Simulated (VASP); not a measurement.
# Si12NO22 (a cell with a defect) in VASP: further runs

Si12NO22 (a cell with a defect) is run at these levels: LDA; tasks: single point.

All numbers are computed with VASP 6.6.1; they aren't measurements. Logs are shortened: lines on timing, memory, paths and dates and some standing lists are left out, and cuts for length are marked.

**1. The cell of the first run**

The cell holds a defect, 35 atoms: a = 7.361 Å, b = 7.361 Å, c = 9.926 Å, α = 70.30°, β = 70.30°, γ = 71.45°.

**2. Single point, LDA**

INCAR reads:

```
ALGO = Normal
EDIFF = 1E-6
ENCUT = 520
GGA = CA
ISIF = 2
ISMEAR = -1
LASPH = True
LCHARG = False
LREAL = Auto
LUSENCCL = False
LWAVE = False
NBANDS = 116
NELECT = 184.0
NELM = 60
PREC = Accurate
SIGMA = 0.05
```

KPOINTS reads:

```
k-points
0
Gamma
  2 2 2
```

POSCAR reads:

```
Si12NO22
1.0
   -2.4814000000      4.2979110000      5.4360000000
    4.9628000000      0.0000000000      5.4360000000
    4.9628000000      8.5958220000      0.0000000000
Si O N
12 22 1
Direct
    0.0734956959      0.5972782187      0.9749572572
    0.4323028507      0.9248393494      0.0283282765
    0.0157698149      0.0300456744      0.2533057035
    0.0508088850      0.6323710267      0.4885631571
    0.3911967374      0.8831163604      0.5248967742
   -0.0199575746      0.0055195687      0.7394524781
    0.5963201539      0.0898014428      0.1954562403
    0.9859258919      0.4390665658      0.3067862810
    0.5323081263      0.4582575470      0.4931481886
    0.5669180894      0.0334871718      0.6890024604
    0.9227508537      0.4108424134      0.8151868379
    0.4987835615      0.5065282487      0.0092373533
    0.3108505122      0.5518200176      0.9451404606
    0.2085173423     -0.0272807713      0.1263879151
    0.9760654450      0.5933572924      0.1470936215
    0.5004283661      0.3244340327      0.1561817381
    1.0296427540      0.2195708222      0.2894790145
    0.5819439110      1.0044508646      0.0702071150
    0.1696556220     -0.0256861592      0.6010523759
    0.9826646928      0.5843347553      0.6640166126
    0.4788967491      0.2549513009      0.5844567738
    0.9844151878      0.1972492714      0.7816088020
    0.5424153271      0.8767581461      0.6158553771
    0.8196792134      1.0541771148      0.2049943208
    0.7409091495      0.4830391580      0.3971377509
    0.4667062333     -0.0141554607      0.3543057483
    0.0101652742      0.8628512821      0.4123665609
    0.3774140965      0.6545283244      0.5265777727
    0.7877657344      1.0338841921      0.6815572711
    0.6858864672      0.4629008764      0.8726128819
    0.4314814868      0.0190420599      0.8547219768
   -0.0080533201      0.8141682943      0.8771687516
    0.5109304117      0.6887831644      0.0578094292
    0.0234991009      0.4275078895      0.9307117988
    0.1203208381      0.4670476313      0.3994084273
```

Potentials or basis: VASP PAW LDA potentials, release 64 (Si, O, N).

Started as:

```bash
$ cat potpaw_LDA.64/Si/POTCAR potpaw_LDA.64/O/POTCAR potpaw_LDA.64/N/POTCAR > POTCAR
$ mpirun -np 1 vasp_std > vasp.out
```

OUTCAR:

```text
EDIFF = 1E-6
   ENCUT = 520
   GGA = CA
   ISIF = 2
   ISMEAR = -1
   LASPH = True
   LREAL = Auto
   NELECT = 184.0
   NELM = 60
   PREC = Accurate

 ion  position               nearest neighbor table
   1  0.073  0.597  0.975-  15 1.61  32 1.61  13 1.61  34 1.63   8 3.01  11 3.04  12 3.10
   2  0.432  0.925  0.028-  14 1.60  33 1.60  18 1.62  31 1.63  12 3.02   7 3.05  10 3.07
   3  0.016  0.030  0.253-  17 1.59  14 1.60  24 1.61  27 1.64   4 3.07
   4  0.051  0.632  0.489-  27 1.58  20 1.59  35 1.60   8 2.87   3 3.07  11 3.07
   5  0.391  0.883  0.525-  19 1.58  26 1.59  23 1.63  28 1.71  10 3.02   9 3.06   6 3.12
   6  0.980  0.006  0.739-  32 1.60  19 1.61  22 1.61  29 1.63   5 3.12
   7  0.596  0.090  0.195-  16 1.61  24 1.61  18 1.62  26 1.62  12 3.00   2 3.05
   8  0.986  0.439  0.307-  17 1.60  15 1.62  35 1.65  25 1.70   4 2.87   1 3.01
   9  0.532  0.458  0.493-  25 1.54  21 1.56  28 1.59   5 3.06  10 3.06
  10  0.567  0.033  0.689-  31 1.60  29 1.60  23 1.64  21 1.67   5 3.02   9 3.06   2 3.07
  11  0.923  0.411  0.815-  30 1.60  22 1.61  34 1.61  20 1.64   1 3.04  12 3.07   4 3.07
  12  0.499  0.507  0.009-  33 1.61  13 1.61  30 1.61  16 1.61   7 3.00   2 3.02  11 3.07   1 3.10

  13  0.311  0.552  0.945-  12 1.61   1 1.61
  14  0.209  0.973  0.126-   3 1.60   2 1.60
  15  0.976  0.593  0.147-   1 1.61   8 1.62
  16  0.500  0.324  0.156-   7 1.61  12 1.61
  17  0.030  0.220  0.289-   3 1.59   8 1.60
  18  0.582  0.004  0.070-   7 1.62   2 1.62
[... 15 lines left out ...]
  34  0.023  0.428  0.931-  11 1.61   1 1.63
  35  0.120  0.467  0.399-   4 1.60   8 1.65

  LATTYP: Found a base centered monoclinic cell.
 ALAT       =    11.9511409047
 B/A-ratio  =     0.7192469639
 C/A-ratio  =     0.8305148686
 COS(beta)  =    -0.4152574343

  Lattice vectors:

 A1 = (   2.4814000000,  -4.2979110000,  -5.4360000000)
 A2 = (  -4.9628000000,   0.0000000000,  -5.4360000000)
 A3 = (   4.9628000000,   8.5958220000,   0.0000000000)

Analysis of symmetry for initial positions (statically):
=====================================================================
 Subroutine PRICEL returns:
 Original cell was already a primitive cell.

 Routine SETGRP: Setting up the symmetry group for a
 base centered monoclinic supercell.

 Subroutine GETGRP returns: Found  1 space group operations
 (whereof  1 operations were pure point group operations)
 out of a pool of  4 trial point group operations.

The static configuration has the point symmetry C_1 .

Analysis of symmetry for dynamics (positions and initial velocities):
[... 164 lines left out ...]
   IBRION =     -1    ionic relax: 0-MD 1-quasi-New 2-CG
   NFREE  =      0    steps in history (QN), initial steepest desc. (CG)
   ISIF   =      2    stress and relaxation
   ISYM   =      2    0-nonsym 1-usesym 2-fastsym
   POTIM  = 0.5000    time-step for ionic-motion
   TEBEG  =    0.0;   TEEND  =   0.0 temperature during run
   PSTRESS=    0.0 pullay stress
   NELECT =     184.0000    total number of electrons
   NUPDOWN=      -1.0000    fix difference up-down
   EMIN   =  10.00;   EMAX   =-10.00  energy-range for DOS
   EFERMI =   0.00;   METHOD = LEGACY
   ISMEAR =    -1;   SIGMA  =   0.05  broadening in eV -4-tet -1-fermi 0-gaus
   EFERMI_NEDOS =   21; number of points for ismear=-14 and -15
   IALGO  =     38    algorithm
   IMIX   =      4    mixing-type and parameters
     AMIX     =   0.40;   BMIX     =  1.00
     AMIX_MAG =   1.60;   BMIX_MAG =  1.00
  volume/ion in A,a.u.               =      13.25        89.42
  Fermi-wavevector in a.u.,A,eV,Ry     =   1.202928  2.273204 19.688110  1.447035
  Thomas-Fermi vector in A             =   2.338695
   LORBIT       =      0    0 simple, 1 ext, 2 COOP (PROOUT), +10 PAW based schemes
   GGA     = CA    functional components
   LHFCALC =     F    Hartree Fock is set to
   AEXX    =    0.0000 exact exchange contribution
   IVDW    =     0    specifies the selected vdW correction
   LEPSILON=     F    determine dielectric tensor
   LRPA    =     F    only Hartree local field effects (RPA)
 non-spin polarized calculation
  energy-cutoff  :      520.00
  volume of cell :      463.79
 maximum number of plane-waves:     12511
 NGX is ok and might be reduce to    56

 number of electron     183.9999997 magnetization

 Free energy of the ion-electron system (eV)
  ---------------------------------------------------
  ext. energy  EPLUGINS =         0.00000000
  ---------------------------------------------------
  free energy    TOTEN  =      -301.24461404 eV

  energy without entropy =     -301.24461404  energy(sigma->0) =     -301.24461404

 E-fermi :   3.0159     XC(G=0):  -9.5135

 val. band max:        1.8593701776   @ k =   0.0000   0.5000   0.5000
 cond. band min:       4.2555366232   @ k =   0.0000   0.0000   0.0000
 fundamental gap:      2.3961664455
 Fermi energy:         3.0159246100

 k-point     1 :       0.0000    0.0000    0.0000
  band No.  band energies     occupation
      1     -19.0048      2.00000
      2     -18.2193      2.00000
      3     -18.1955      2.00000
      4     -17.9762      2.00000
      5     -17.8577      2.00000
      6     -17.6164      2.00000
[... 845 lines left out ...]
    103       9.2886      0.00000
    104       9.4594      0.00000
 [bands above 104 left out]

------------------------ aborting loop because EDIFF is reached ----------------------------------------

  FORCE on cell =-STRESS in cart. coord.  units (eV):
  Direction    XX          YY          ZZ          XY          YZ          ZX
  --------------------------------------------------------------------------------------
  -------------------------------------------------------------------------------------
  Total       -6.2193728    -18.3568010    -15.1983156     -2.8640054     -5.8700319     -2.0605546
  in kB      -21.4849101    -63.4138252    -52.5027933     -9.8937467    -20.2781071     -7.1182148
  external PRESSURE =     -45.8005095 kB  Pullay stress =       0.0000000 kB

 VOLUME and BASIS-vectors are now :
 -----------------------------------------------------------------------------
  energy-cutoff  :      520.00
  volume of cell :      463.79
      direct lattice vectors                 reciprocal lattice vectors
    -2.481400000  4.297911000  5.436000000    -0.100749577  0.058167794  0.091979397
     4.962800000  0.000000000  5.436000000     0.100749577 -0.058167794  0.091979397
     4.962800000  8.595822000  0.000000000     0.050374788  0.087251690 -0.045989698

 POSITION                                       TOTAL-FORCE (eV/Angst)
 -----------------------------------------------------------------------------------
      7.62032      8.69644      3.64633         0.007027     -0.040011      0.003388
      3.65766      2.10150      7.37742         0.017339     -0.016217     -0.004052
      1.36708      2.24515      0.24905        -0.008506     -0.022833     -0.002664
      5.43690      4.41797      3.71377         0.014171     -0.124917     -0.155567
      6.01697      6.19325      6.92717        -0.014954     -0.024828     -0.025593
      1.26527     10.56834      5.35751         0.001492     -0.021118      0.026988
[... 27 lines left out ...]
      6.68226      8.10123      2.45167        -0.030681      0.011767     -0.000908
      4.00148      3.95037      3.19293         0.014968     -0.148717     -0.232437
 -----------------------------------------------------------------------------------
    total drift:                               -0.007824     -0.003122      0.016907

  FREE ENERGIE OF THE ION-ELECTRON SYSTEM (eV)
  ---------------------------------------------------
  free  energy   TOTEN  =      -301.2446140443 eV

  energy  without entropy=     -301.2446140442  energy(sigma->0) =     -301.24461404
```

OSZICAR:

```text
N       E                     dE             d eps       ncg     rms          rms(c)
DAV:   1     0.115732913100E+04    0.11573E+04   -0.95932E+04  1864   0.146E+03
DAV:   2    -0.242780859873E+03   -0.14001E+04   -0.13692E+04  2240   0.335E+02
DAV:   3    -0.340121147743E+03   -0.97340E+02   -0.96899E+02  2184   0.956E+01
DAV:   4    -0.341679398484E+03   -0.15583E+01   -0.15537E+01  2264   0.128E+01
DAV:   5    -0.341713265323E+03   -0.33867E-01   -0.33829E-01  2224   0.178E+00    0.508E+01
DAV:   6    -0.302565260612E+03    0.39148E+02   -0.16810E+02  2088   0.358E+01    0.249E+01
DAV:   7    -0.301755395376E+03    0.80987E+00   -0.49004E+00  2304   0.688E+00    0.886E+00
DAV:   8    -0.301342526623E+03    0.41287E+00   -0.42433E-01  2264   0.265E+00    0.361E+00
DAV:   9    -0.301246493362E+03    0.96033E-01   -0.10901E-01  2232   0.150E+00    0.528E-01
DAV:  10    -0.301246024988E+03    0.46837E-03   -0.26162E-02  2240   0.658E-01    0.485E-01
DAV:  11    -0.301245262160E+03    0.76283E-03   -0.36351E-03  2240   0.256E-01    0.189E-01
DAV:  12    -0.301244777065E+03    0.48510E-03   -0.64381E-04  2424   0.172E-01    0.514E-02
DAV:  13    -0.301244627692E+03    0.14937E-03   -0.58231E-04  2264   0.141E-01    0.416E-02
DAV:  14    -0.301244627979E+03   -0.28711E-06   -0.26194E-04  2240   0.644E-02    0.338E-02
DAV:  15    -0.301244618716E+03    0.92636E-05   -0.45568E-05  2224   0.263E-02    0.154E-02
DAV:  16    -0.301244614174E+03    0.45415E-05   -0.88883E-06  2304   0.219E-02    0.782E-03
DAV:  17    -0.301244614536E+03   -0.36134E-06   -0.11575E-05  2224   0.138E-02    0.749E-03
DAV:  18    -0.301244614044E+03    0.49118E-06   -0.13815E-06  1328   0.581E-03
   1 F= -.30124461E+03 E0= -.30124461E+03  d E =-.133861E-09
```

stdout:

```text
Offloading initialized ...    1 GPUs detected
 POSCAR found type information on POSCAR SiO N
 POSCAR found :  3 types and      35 ions
 scaLAPACK will be used selectively (only on CPU)
 LDA part: xc-table for (Slater(with rela. corr.)+CA(PZ))
 , standard interpolation
 POSCAR, INCAR and KPOINTS ok, starting setup
 FFT: planning ... GRIDC
 FFT: planning ... GRID_SOFT
 FFT: planning ... GRID
 WAVECAR not read
 entering main loop
 the old and the new charge density differ
 old charge density:   185.00000 new  184.00000
    0.508E+01
```

Run time: 76 s. Hardware: 1 × NVIDIA H100 80GB with 1 thread of AMD EPYC 7R13 (Zen 3), shared host; peak memory 1.6 GiB.

Results:

* Free energy: -301.2446 eV
* Largest force: 0.324 eV/Å

Forces in eV/Å, atoms in the order of the input:
```
Si   0.007 -0.040  0.003
Si   0.017 -0.016 -0.004
Si  -0.009 -0.023 -0.003
Si   0.014 -0.125 -0.156
Si  -0.015 -0.025 -0.026
Si   0.001 -0.021  0.027
Si  -0.023  0.030 -0.024
Si   0.002  0.046  0.038
Si   0.096  0.268  0.155
Si  -0.004 -0.014  0.008
Si  -0.035 -0.001 -0.003
Si  -0.011 -0.033 -0.001
O   -0.008 -0.012  0.021
O   -0.043 -0.009 -0.035
O    0.008 -0.047 -0.026
O    0.021 -0.024 -0.009
O   -0.013 -0.066 -0.005
O   -0.011 -0.013 -0.003
O    0.041 -0.002  0.027
O   -0.002  0.018 -0.010
O    0.034  0.060 -0.029
O   -0.004  0.008  0.001
O   -0.022  0.009  0.038
O   -0.013 -0.021 -0.029
O   -0.037  0.126  0.150
O   -0.008 -0.037  0.037
O    0.000 -0.002  0.033
O    0.064  0.122  0.086
O    0.004 -0.002  0.033
O    0.004 -0.026 -0.025
O    0.017  0.019 -0.016
O   -0.028 -0.029 -0.024
O   -0.029  0.018  0.003
O   -0.031  0.012 -0.001
N    0.015 -0.149 -0.232
```

Levels at points of the mesh, in eV from the Fermi level:
| k point | band 89 | band 90 | band 91 | band 92 | band 93 | band 94 | band 95 | band 96 |
| --- | --- | --- | --- | --- | --- | --- | --- | --- |
| (0.00, 0.00, 0.00) | -2.45 | -2.39 | -1.96 | -1.22 | 1.24 | 2.91 | 4.01 | 4.10 |
| (0.50, 0.00, 0.00) | -2.39 | -2.23 | -1.98 | -1.22 | 1.79 | 3.17 | 3.57 | 4.29 |
| (0.00, 0.50, 0.00) | -2.44 | -2.29 | -1.90 | -1.16 | 1.47 | 3.20 | 3.80 | 4.24 |
| (0.50, 0.50, 0.00) | -2.39 | -2.26 | -1.97 | -1.17 | 1.90 | 3.28 | 3.81 | 4.16 |
| (0.00, 0.00, 0.50) | -2.45 | -2.38 | -1.92 | -1.23 | 1.33 | 3.02 | 4.00 | 4.07 |
| (0.50, 0.00, 0.50) | -2.39 | -2.23 | -2.00 | -1.23 | 1.81 | 3.15 | 3.65 | 4.33 |
| (0.00, 0.50, 0.50) | -2.45 | -2.32 | -1.87 | -1.16 | 1.46 | 3.21 | 3.84 | 4.31 |
| (0.50, 0.50, 0.50) | -2.39 | -2.27 | -1.98 | -1.16 | 1.88 | 3.26 | 3.83 | 4.14 |

Caveat: the k points lie up to 0.47 Å⁻¹ apart; the cell carries a net charge on a neutralising background, which shifts energy and pressure; the cell is charged against a uniform background, so pressure and absolute levels hang on convention.

**3. Single point, LDA**

INCAR reads:

```
SYSTEM = Si12NO22
  PREC = Accurate
  ENCUT = 520
  EDIFF = 1E-7
  ISMEAR = -1
  SIGMA = 0.05
  LREAL = Auto
  LASPH = .True.
  NELM = 80
  ALGO = Normal
  ISIF = 2
  LWAVE = .False.
  LCHARG = .False.
  NBANDS = 116
  NELECT = 184.0
  LUSENCCL = .False.
```

KPOINTS reads:

```
regular mesh
0
Gamma
  2 2 2
  0 0 0
```

POSCAR reads:

```
Si12NO22
1.0
   -2.4814000000      4.2979110000      5.4360000000
    4.9628000000      0.0000000000      5.4360000000
    4.9628000000      8.5958220000      0.0000000000
Si O N
12 22 1
Direct
    0.0752293228      0.5980777044      0.9797138733
    0.4330857907      0.9300475794      0.0276061808
    0.0177179171      0.0318713029      0.2588166634
    0.1072646529      0.6475879961      0.4978511733
    0.3913946814      0.8751881000      0.5263051624
   -0.0222336787      0.0044700657      0.7426459473
    0.5998195025      0.0896313805      0.1975230713
    0.9688017618      0.4403720792      0.3149345404
    0.4789127491      0.4455701427      0.4450190601
    0.5652342143      0.0345728129      0.6857443829
    0.9244385964      0.4130174374      0.8162150388
    0.5006775456      0.5074228959      0.0126083892
    0.3121326676      0.5490016223      0.9500773253
    0.2106746315     -0.0177169420      0.1292517672
    0.9854726492      0.5959780498      0.1552760470
    0.5038763625      0.3251904145      0.1609369341
    1.0383145979      0.2175768664      0.3021327417
    0.5846171388      1.0069132145      0.0710927435
    0.1676099672     -0.0378290622      0.6040885070
    0.9832587613      0.5862452858      0.6666233147
    0.4816593108      0.2453134632      0.5750233252
    0.9861105559      0.1993912837      0.7797164244
    0.5376169134      0.8665720122      0.6212357997
    0.8220238288      1.0627754721      0.2071126815
    0.7125356035      0.4759310999      0.3852278923
    0.4715380948     -0.0186337533      0.3565431247
    0.0029606479      0.8625818466      0.4147739912
    0.3499976919      0.6551474516      0.5085885992
    0.7870156402      1.0276285835      0.6852731272
    0.6879669734      0.4613531149      0.8776952545
    0.4320816049      0.0212574312      0.8540591833
   -0.0069053958      0.8163071618      0.8838413332
    0.5082798590      0.6925304795      0.0606660309
    0.0201785045      0.4305777501      0.9363884668
    0.1999243865      0.4784352529      0.3999757999
```

Potentials or basis: VASP PAW LDA potentials, release 64 (Si, O, N).

Started as:

```bash
$ cat potpaw_LDA.64/Si/POTCAR potpaw_LDA.64/O/POTCAR potpaw_LDA.64/N/POTCAR > POTCAR
$ mpirun -np 1 vasp_std > vasp.out
```

It took 94 s on 1 × NVIDIA H100 80GB with 1 thread of AMD EPYC 7R13 (Zen 3), shared host; peak memory 1.6 GiB.

It converged, with:

* Free energy: -299.7676 eV
* Largest force: 0.117 eV/Å

Forces on the atoms (eV/Å):
```
Si   0.036 -0.004  0.001
Si   0.023 -0.020  0.008
Si   0.014 -0.016  0.011
Si   0.032  0.012  0.004
Si  -0.047 -0.021 -0.047
Si   0.004 -0.017  0.010
Si  -0.020  0.039 -0.015
Si   0.073  0.087  0.029
Si  -0.016 -0.081 -0.014
Si  -0.007 -0.030  0.003
Si  -0.031  0.003 -0.007
Si  -0.003 -0.016 -0.002
O   -0.004 -0.003  0.010
O   -0.008 -0.001  0.003
O    0.003 -0.038  0.038
O    0.034  0.006  0.005
O   -0.037  0.011 -0.024
O   -0.010 -0.010  0.010
O    0.018 -0.002 -0.011
O    0.001  0.012 -0.001
O   -0.021  0.037 -0.040
O    0.004 -0.006  0.009
O   -0.020  0.039  0.003
O    0.006 -0.004 -0.004
O   -0.007  0.018  0.034
O   -0.018 -0.015  0.023
O    0.002 -0.005 -0.005
O    0.046  0.000  0.022
O    0.003  0.005  0.005
O   -0.001 -0.005 -0.013
O    0.012  0.004 -0.012
O   -0.005  0.002 -0.008
O   -0.005  0.024 -0.001
O   -0.006  0.014 -0.010
N   -0.044 -0.018 -0.015
```

Levels at points of the mesh, in eV from the Fermi level:
```tsv
k point	band 90	band 91	band 92	band 93	band 94	band 95
(0.00, 0.00, 0.00)	-2.10	-1.95	-0.61	0.54	3.60	3.92
(0.50, 0.00, 0.00)	-2.01	-1.87	-0.64	1.89	2.43	4.17
(0.00, 0.50, 0.00)	-1.99	-1.91	-0.60	0.63	3.75	4.26
(0.50, 0.50, 0.00)	-1.99	-1.90	-0.62	1.96	2.45	4.31
(0.00, 0.00, 0.50)	-2.05	-2.02	-0.62	0.60	3.76	4.03
(0.50, 0.00, 0.50)	-1.99	-1.86	-0.64	1.92	2.44	4.20
(0.00, 0.50, 0.50)	-2.00	-1.97	-0.60	0.63	3.73	4.33
(0.50, 0.50, 0.50)	-1.99	-1.88	-0.62	1.97	2.43	4.32
```

Caveat: the k points lie up to 0.47 Å⁻¹ apart; the cell carries a net charge on a neutralising background, which shifts energy and pressure; the cell is charged against a uniform background, so pressure and absolute levels hang on convention.

(Part 1 of 2 ends here.)
